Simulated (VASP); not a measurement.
# W8C8N (a cell with a defect) in VASP: single point with PBE+D3(BJ)

Aim: the single point of W8C8N (a cell with a defect) with PBE+D3(BJ).

Everything below comes from runs of VASP 6.6.1. Logs are shortened: lines on timing, memory, paths and dates and some standing lists are left out, and cuts for length are marked.

## Step 1: The cell of the first run

The cell holds a defect, 17 atoms: a = 5.720 Å, b = 4.953 Å, c = 5.611 Å, α = 90.00°, β = 90.00°, γ = 90.00°.

## Step 2: Single point, PBE+D3(BJ)

Contents of INCAR:

```
SYSTEM = W8C8N
PREC = Accurate
ENCUT = 1000
EDIFF = 1E-6
ISMEAR = -1
SIGMA = 0.15
LREAL = Auto
LASPH = .True.
NELM = 120
ALGO = Normal
ISIF = 2
LWAVE = .False.
LCHARG = .True.
GGA = PE
IVDW = 12
LELF = .True.
LVHAR = .True.
NBANDS = 88
GGA_COMPAT = .False.
```

Contents of KPOINTS:

```
Automatic mesh
0
Gamma
  2 2 2
  0 0 0
```

Contents of POSCAR:

```
W8C8N
1.0
   -2.8598000000     -4.9533190000      0.0000000000
    4.2897000000     -2.4766590000      0.0000000000
    0.0000000000      0.0000000000      5.6110000000
W C N
8 8 1
Direct
    0.7497881540      0.5060095537      0.0067908411
    0.7496628675      0.4609447956      0.5066064724
    0.5011721400     -0.0011147504      0.0068626260
    0.4792539029      0.0171355525      0.5066816792
    0.2497288829      0.4989285668      0.0068322834
    0.2496542746      0.5093362268      0.5068259128
   -0.0018897690     -0.0009768281      0.0068348331
    0.0201692063      0.0172891149      0.5067814245
    0.4922536318      0.6628737793      0.2493598572
    0.4921337609      0.6627788977      0.7642242552
    0.2496123403      0.1752649271      0.2498789725
    0.2497375184      0.1749292546      0.7636523716
    0.0073034268      0.6628550234      0.2492206176
    0.0075366123      0.6628467540      0.7645179211
    0.7495693553      0.1666744746      0.2448791122
    0.7496447603      0.1669621410      0.7686259939
    0.7497765346      0.8236530165      0.5080349261
```

Potentials or basis: VASP PAW PBE potentials, release 64 (W_sv, C_h, N_h).

The run is started by

```bash
$ cat potpaw_PBE.64/W_sv/POTCAR potpaw_PBE.64/C_h/POTCAR potpaw_PBE.64/N_h/POTCAR > POTCAR
$ mpirun -np 1 vasp_std > vasp.out
```

OUTCAR:

```text
SYSTEM = W8C8N
   PREC = Accurate
   ENCUT = 1000
   EDIFF = 1E-6
   ISMEAR = -1
   LREAL = Auto
   LASPH = .True.
   NELM = 120
   ISIF = 2
   GGA = PE
   IVDW = 12
 IVDW          = 12

 ion  position               nearest neighbor table
   1  0.750  0.506  0.007-  16 2.15  15 2.15  13 2.15  14 2.15   9 2.15  10 2.15   2 2.81   2 2.82
                             7 2.83   3 2.83   5 2.86   5 2.86   7 2.89   3 2.89
   2  0.750  0.461  0.507-  17 1.80  15 2.07  16 2.07   9 2.29  13 2.29  10 2.29  14 2.30   8 2.69
                             4 2.69   1 2.81   1 2.82   6 2.87   6 2.87   4 3.16   8 3.16
   3  0.501  0.999  0.007-  15 2.12  16 2.12   9 2.15  10 2.15  12 2.17  11 2.17   4 2.81   4 2.81
                             1 2.83   7 2.84   5 2.86   5 2.86   7 2.88   1 2.89
   4  0.479  0.017  0.507-  17 1.82  12 2.10  11 2.10  15 2.26  16 2.26   9 2.27  10 2.27   8 2.63
                             2 2.69   6 2.77   3 2.81   3 2.81   6 2.84   8 3.09   2 3.16
   5  0.250  0.499  0.007-  14 2.10  11 2.10  13 2.11  10 2.11   9 2.11  12 2.11   6 2.81   6 2.81
                             1 2.86   1 2.86   3 2.86   7 2.86   3 2.86   7 2.86
   6  0.250  0.509  0.507-  14 2.14  10 2.14  13 2.14   9 2.14  11 2.19  12 2.20   8 2.77   4 2.77
                             5 2.81   5 2.81   4 2.84   8 2.84   2 2.87   2 2.87
   7  0.998  0.999  0.007-  15 2.12  16 2.12  14 2.15  13 2.15  11 2.17  12 2.17   8 2.81   8 2.81
                             1 2.83   3 2.84   5 2.86   5 2.86   3 2.88   1 2.89
   8  0.020  0.017  0.507-  17 1.82  12 2.10  11 2.10  16 2.26  15 2.26  13 2.28  14 2.28   4 2.63
                             2 2.69   6 2.77   7 2.81   7 2.81   6 2.84   4 3.09   2 3.16
   9  0.492  0.663  0.249-   5 2.11   6 2.14   3 2.15   1 2.15   4 2.27   2 2.29
  10  0.492  0.663  0.764-   5 2.11   6 2.14   1 2.15   3 2.15   4 2.27   2 2.29
  11  0.250  0.175  0.250-   8 2.10   4 2.10   5 2.10   7 2.17   3 2.17   6 2.19
  12  0.250  0.175  0.764-   8 2.10   4 2.10   5 2.11   3 2.17   7 2.17   6 2.20
  13  0.007  0.663  0.249-   5 2.11   6 2.14   1 2.15   7 2.15   8 2.28   2 2.29
  14  0.008  0.663  0.765-   5 2.10   6 2.14   7 2.15   1 2.15   8 2.28   2 2.30
  15  0.750  0.167  0.245-   2 2.07   3 2.12   7 2.12   1 2.15   4 2.26   8 2.26
  16  0.750  0.167  0.769-   2 2.07   7 2.12   3 2.12   1 2.15   8 2.26   4 2.26
  17  0.750  0.824  0.508-   2 1.80   8 1.82   4 1.82

  LATTYP: Found a simple orthorhombic cell.
 ALAT       =     4.9533186746
 B/A-ratio  =     1.1327758960
 C/A-ratio  =     1.1547006084

  Lattice vectors:

 A1 = (   4.2897000000,  -2.4766590000,   0.0000000000)
 A2 = (   0.0000000000,   0.0000000000,   5.6110000000)
 A3 = (  -2.8598000000,  -4.9533190000,   0.0000000000)

Analysis of symmetry for initial positions (statically):
=====================================================================
 Subroutine PRICEL returns:
 Original cell was already a primitive cell.

 Routine SETGRP: Setting up the symmetry group for a
 simple orthorhombic supercell.

 Subroutine GETGRP returns: Found  1 space group operations
 (whereof  1 operations were pure point group operations)
 out of a pool of  8 trial point group operations.

The static configuration has the point symmetry C_1 .

Analysis of symmetry for dynamics (positions and initial velocities):
=====================================================================
 Subroutine PRICEL returns:
 Original cell was already a primitive cell.

 Routine SETGRP: Setting up the symmetry group for a
 simple orthorhombic supercell.

 Subroutine GETGRP returns: Found  1 space group operations
 (whereof  1 operations were pure point group operations)
 out of a pool of  8 trial point group operations.

The dynamic configuration has the point symmetry C_1 .

 Subroutine INISYM returns: Found  1 space group operations
 (whereof  1 operations are pure point group operations),
 and found     1 'primitive' translations

----------------------------------------------------------------------------------------

                                     Primitive cell

  volume of cell :     158.9653

  direct lattice vectors                    reciprocal lattice vectors
    -2.859800000 -4.953319000  0.000000000    -0.087418687 -0.151413636  0.000000000
     4.289700000 -2.476659000  0.000000000     0.174837410 -0.100942424  0.000000000
     0.000000000  0.000000000  5.611000000     0.000000000  0.000000000  0.178221351

  length of vectors
     5.719600087  4.953318675  5.611000000     0.174837399  0.201884850  0.178221351

  position of ions in fractional coordinates (direct lattice)
     0.749788154  0.506009554  0.006790841
     0.749662867  0.460944796  0.506606472
     0.501172140  0.998885250  0.006862626
[... 46 lines left out ...]
    -0.043709344 -0.075706818  0.000000000     0.500000000  0.000000000  0.000000000
     0.087418705 -0.050471212  0.000000000     0.000000000  0.500000000  0.000000000
     0.000000000  0.000000000  0.089110675     0.000000000  0.000000000  0.500000000

  Length of vectors
     0.087418699  0.100942425  0.089110675

  Shift w.r.t. Gamma in fractional coordinates (k-lattice)
     0.000000000  0.000000000  0.000000000

 Subroutine IBZKPT returns following result:
 ===========================================

 Found      8 irreducible k-points:

 Following reciprocal coordinates:
            Coordinates               Weight
  0.000000  0.000000  0.000000      1.000000
  0.500000 -0.000000  0.000000      1.000000
 -0.000000  0.500000  0.000000      1.000000
  0.500000  0.500000  0.000000      1.000000
  0.000000  0.000000  0.500000      1.000000
  0.500000 -0.000000  0.500000      1.000000
 -0.000000  0.500000  0.500000      1.000000
  0.500000  0.500000  0.500000      1.000000
   k-points           NKPTS =      8   k-points in BZ     NKDIM =      8   number of bands    NBANDS=     88
   number of dos      NEDOS =    301   number of ions     NIONS =     17
   total plane-waves  NPLWV = 194400
   dimension x,y,z NGX =    60 NGY =   54 NGZ =   60
   dimension x,y,z NGXF=   120 NGYF=  108 NGZF=  120
   ions per type =               8   8   1
   NGX,Y,Z   is equivalent  to a cutoff of  17.44, 18.12, 17.78 a.u.
   NGXF,Y,Z  is equivalent  to a cutoff of  34.88, 36.25, 35.55 a.u.
 SYSTEM =  W8C8N
   PREC   = accura    normal or accurate (medium, high low for compatibility)
   ISTART =      0    job   : 0-new  1-cont  2-samecut
   ICHARG =      2    charge: 1-file 2-atom 10-const
   ISPIN  =      1    spin polarized calculation?
   LNONCOLLINEAR =      F non collinear calculations
   LSORBIT =      F    spin-orbit coupling
   LASPH  =      T    aspherical Exc in radial PAW
   ENCUT  = 1000.0 eV  73.50 Ry    8.57 a.u.  14.75 12.77 14.47*2*pi/ulx,y,z
   NELM   =    120;   NELMIN=  2; NELMDL= -5     # of ELM steps
   EDIFF  = 0.1E-05   stopping-criterion for ELM
   LREAL  =      T    real-space projection
   EDIFFG = 0.1E-04   stopping-criterion for IOM
   NSW    =      0    number of steps for IOM
   IBRION =     -1    ionic relax: 0-MD 1-quasi-New 2-CG
   NFREE  =      0    steps in history (QN), initial steepest desc. (CG)
   ISIF   =      2    stress and relaxation
   ISYM   =      2    0-nonsym 1-usesym 2-fastsym
   POTIM  = 0.5000    time-step for ionic-motion
   TEBEG  =    0.0;   TEEND  =   0.0 temperature during run
   PSTRESS=    0.0 pullay stress
   NELECT =     149.0000    total number of electrons
   NUPDOWN=      -1.0000    fix difference up-down
   EMIN   =  10.00;   EMAX   =-10.00  energy-range for DOS
   EFERMI =   0.00;   METHOD = LEGACY
   ISMEAR =    -1;   SIGMA  =   0.15  broadening in eV -4-tet -1-fermi 0-gaus
   EFERMI_NEDOS =   21; number of points for ismear=-14 and -15
   IALGO  =     38    algorithm
   IMIX   =      4    mixing-type and parameters
     AMIX     =   0.40;   BMIX     =  1.00
     AMIX_MAG =   1.60;   BMIX_MAG =  1.00
  volume/ion in A,a.u.               =       9.35        63.10
  Fermi-wavevector in a.u.,A,eV,Ry     =   1.602149  3.027622 34.924534  2.566881
  Thomas-Fermi vector in A             =   2.699015
   LORBIT       =      0    0 simple, 1 ext, 2 COOP (PROOUT), +10 PAW based schemes
   GGA     = PE    functional components
   LHFCALC =     F    Hartree Fock is set to
   AEXX    =    0.0000 exact exchange contribution
   IVDW    =    12    specifies the selected vdW correction
   LEPSILON=     F    determine dielectric tensor
   LRPA    =     F    only Hartree local field effects (RPA)
 non-spin polarized calculation
  energy-cutoff  :     1000.00
  volume of cell :      158.97
 maximum number of plane-waves:     11440
 NGX is ok and might be reduce to    60

 number of electron     149.0000001 magnetization

 Free energy of the ion-electron system (eV)
  ---------------------------------------------------
  ext. energy  EPLUGINS =         0.00000000
  ---------------------------------------------------
  free energy    TOTEN  =      -179.46981357 eV

  energy without entropy =     -179.14007991  energy(sigma->0) =     -179.30494674

 E-fermi :  12.9633     XC(G=0): -14.2608

 val. band max:       12.8403843350   @ k =   0.5000  -0.0000   0.0000
 cond. band min:      12.9842530910   @ k =   0.0000   0.0000   0.5000
 fundamental gap:      0.1438687559
 Fermi energy:        12.9632530861

 k-point     1 :       0.0000    0.0000    0.0000
  band No.  band energies     occupation
      1     -61.4740      2.00000
      2     -61.4040      2.00000
      3     -61.3719      2.00000
      4     -61.3508      2.00000
      5     -61.2038      2.00000
      6     -61.1607      2.00000
[... 701 lines left out ...]
     85      16.6088      0.00000
     86      16.9322      0.00000
 [bands above 86 left out]

------------------------ aborting loop because EDIFF is reached ----------------------------------------

 Edisp (eV)   -8.19808

 E8    (eV) :    -3.7146

  FORCE on cell =-STRESS in cart. coord.  units (eV):
  Direction    XX          YY          ZZ          XY          YZ          ZX
  --------------------------------------------------------------------------------------
  -------------------------------------------------------------------------------------
  Total      53.15857    49.81905    35.59473    -2.91287    -0.02432     0.01762
  in kB     535.77403   502.11568   358.75179   -29.35818    -0.24512     0.17760
  external pressure =      465.55 kB  Pullay stress =        0.00 kB

 VOLUME and BASIS-vectors are now :
 -----------------------------------------------------------------------------
  energy-cutoff  :     1000.00
  volume of cell :      158.97
      direct lattice vectors                 reciprocal lattice vectors
    -2.859800000 -4.953319000  0.000000000    -0.087418687 -0.151413636  0.000000000
     4.289700000 -2.476659000  0.000000000     0.174837410 -0.100942424  0.000000000
     0.000000000  0.000000000  5.611000000     0.000000000  0.000000000  0.178221351

 POSITION                                       TOTAL-FORCE (eV/Angst)
 -----------------------------------------------------------------------------------
      0.02639     -4.96715      0.03810         0.007955      0.015629      0.010666
     -0.16657     -4.85492      2.84257        -0.078050      0.039803      0.024178
      2.85167     -4.95636      0.03851         0.024383      0.003477     -0.016465
     -1.29706     -2.41634      2.84299         0.076228      0.081066      0.011985
      1.42608     -2.47266      0.03834         0.053566     -0.051020      0.001546
      1.47094     -2.49807      2.84380         0.017500     -0.031751     -0.002476
[... 9 lines left out ...]
     -1.42762     -4.12674      4.31276         0.013362     -0.009125      0.010915
      1.38901     -5.75379      2.85058         0.030080     -0.012744     -0.039336
 -----------------------------------------------------------------------------------
    total drift:                               -0.004074     -0.010806      0.007260

  FREE ENERGIE OF THE ION-ELECTRON SYSTEM (eV)
  ---------------------------------------------------
  free  energy   TOTEN  =      -187.6678911165 eV

  energy  without entropy=     -187.3381574533  energy(sigma->0) =     -187.50302428
```

Run time: 11 min. Hardware: 1 thread of Intel Xeon Platinum 8375C at 2.90GHz (Ice Lake), shared host; peak memory 0.54 GiB.

Results:

| Property | Result |
| --- | --- |
| Free energy | -187.6679 eV |
| Pressure | 46.6 GPa |
| Largest force | 0.112 eV/Å |
| Band gap on the k mesh | zero (an odd number of electrons rules out a gap without spin polarisation) |
| Dispersion energy per atom | -0.482 eV |

Forces on the atoms (eV/Å):
```
W    0.008  0.016  0.011
W   -0.078  0.040  0.024
W    0.024  0.003 -0.016
W    0.076  0.081  0.012
W    0.054 -0.051  0.002
W    0.018 -0.032 -0.002
W   -0.012 -0.026 -0.004
W   -0.051 -0.093 -0.004
C   -0.031 -0.010  0.012
C   -0.033 -0.015 -0.001
C   -0.036  0.015  0.018
C   -0.011  0.009 -0.018
C    0.012  0.043  0.032
C    0.010  0.055 -0.035
C    0.008 -0.013 -0.001
C    0.013 -0.009  0.011
N    0.030 -0.013 -0.039
```

Caveat: the k points lie up to 0.63 Å⁻¹ apart, too coarse for converged energies and pressures of a metal; spin-orbit coupling is left out, which moves the levels of the heavy elements; an odd number of electrons without spin polarisation forces a metal; a magnetic or distorted state may lie lower.

The gap in the log of VASP goes by the Fermi energy; the results here count the filled bands.